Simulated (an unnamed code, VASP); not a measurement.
**Two plane-wave programs on ScTiSe4**

File INCAR:

```
SYSTEM = ScTiSe4
PREC     = Accurate       ! precision mode
ENCUT    = 600            ! plane-wave cutoff, eV
EDIFF    = 1E-6           ! SCF threshold, eV
ISMEAR   = 0              ! smearing method
SIGMA    = 0.1            ! smearing width, eV
LREAL    = .FALSE.        ! projectors in reciprocal space
LASPH    = .TRUE.         ! aspherical terms in the spheres
NELM     = 80             ! most SCF steps
ALGO     = Normal         ! electronic algorithm
ISIF     = 3              ! what is computed and relaxed
LWAVE    = .FALSE.        ! write WAVECAR
LCHARG   = .FALSE.        ! write CHGCAR
GGA      = PE             ! functional
IBRION   = 2              ! ionic algorithm
NSW      = 100            ! ionic steps
EDIFFG   = -0.01          ! ionic threshold
```

The input KPOINTS:

```
Automatic mesh
0
G
  8 8 6
  0 0 0
```

The input POSCAR:

```
ScTiSe4
1.0
    4.6467620180      0.0000000000      0.0000000000
    0.0000000000      4.6467620180      0.0000000000
    0.0000000000      0.0000000000      6.2113358677
Sc Ti Se
1 1 4
Direct
    0.5000000000      0.5000000000      0.5000000000
    0.0000000000      0.0000000000      0.0000000000
    0.5000000000      0.0000000000      0.7567296734
    0.0000000000      0.5000000000      0.2432703266
    0.5000000000      0.0000000000      0.2432703266
    0.0000000000      0.5000000000      0.7567296734
```

Input for the unnamed code:

```yaml
crystal:
  lattice:
    - [4.646762018, 0.0, 0.0]
    - [0.0, 4.646762018, 0.0]
    - [0.0, 0.0, 6.2113358677]
  atoms:
    - { symbol: Sc, position: [0.5, 0.5, 0.5] }
    - { symbol: Ti, position: [0.0, 0.0, 0.0] }
    - { symbol: Se, position: [0.5, 0.0, 0.7567296734] }
    - { symbol: Se, position: [0.0, 0.5, 0.2432703266] }
    - { symbol: Se, position: [0.5, 0.0, 0.2432703266] }
    - { symbol: Se, position: [0.0, 0.5, 0.7567296734] }
basis:
  ecutwfc: 420
kpoints:
  mp_grid: { grid: [8, 8, 6] }
hamiltonian:
  xc: pbe
scf:
  occupations: { method: gaussian, width: 0.1 }
output:
  forces: true
  stress: true
  eigenvalues: true
  write_density: true
  write_potential: true
  elf: true
  volumetric_format: npy
relax:
  adjacent_minimum: "off"
  f_tol: 0.01
  max_steps: 80
  cell: { stress_tol: 0.05 }
```

Change from the starting cell: species swapped into the TbCeO4 type (P4/mmm, No. 123).

Alike in both runs: task relaxation of cell and atoms; functional PBE; k mesh 8 × 8 × 6; occupations gaussian, width 0.1 eV; no spin polarisation.

|  | VASP | unnamed code |
| --- | --- | --- |
| version | VASP 6.6.1 | unnamed code |
| potentials or method | VASP PAW PBE potentials, release 64 (Sc_sv, Ti_sv, Se) | scalar-relativistic, plane waves, PAW |
| plane-wave cutoff (eV) | 600 | 420 |
| valence electrons in the cell | 47 | 87 |

|  | VASP | unnamed code | unnamed code less VASP |
| --- | --- | --- | --- |
| gap on the k mesh at the Fermi level, each at its own relaxed structure (eV) | none | none | - |
| relaxed volume (Å³/atom) | 22.40 | 22.36 | -0.041 |
| relaxed length of the cell vector where the two differ most in proportion (Å) | 6.446 | 6.440 | -0.0056 |

A gap of «none» marks a metal or a gap that the smearing closes. VASP's potentials hold 47 valence electrons a cell and the unnamed code's 87, so a difference there can come from the potentials and not from the codes.

Cost of the runs:

|  | unnamed code | VASP |
| --- | --- | --- |
| wall time | 6.9 min | not given |
| run on | 1 thread | 1 core |
| processor | Intel Xeon at 2.5 GHz (Skylake/Cascade Lake) | Intel Xeon 8259CL |
| launch command | `dft run input.yaml --threads 1 --pin off --max-ram 2560MiB --backend cpu --events-out ev --progress --plain --runs-dir out` | `mpirun -np 1 vasp_std > vasp.out` |

Each run was timed once on a host shared with other jobs, which can slow it. The unnamed code's time covers its whole relaxation, of 7 steps. The unnamed code was a development build.
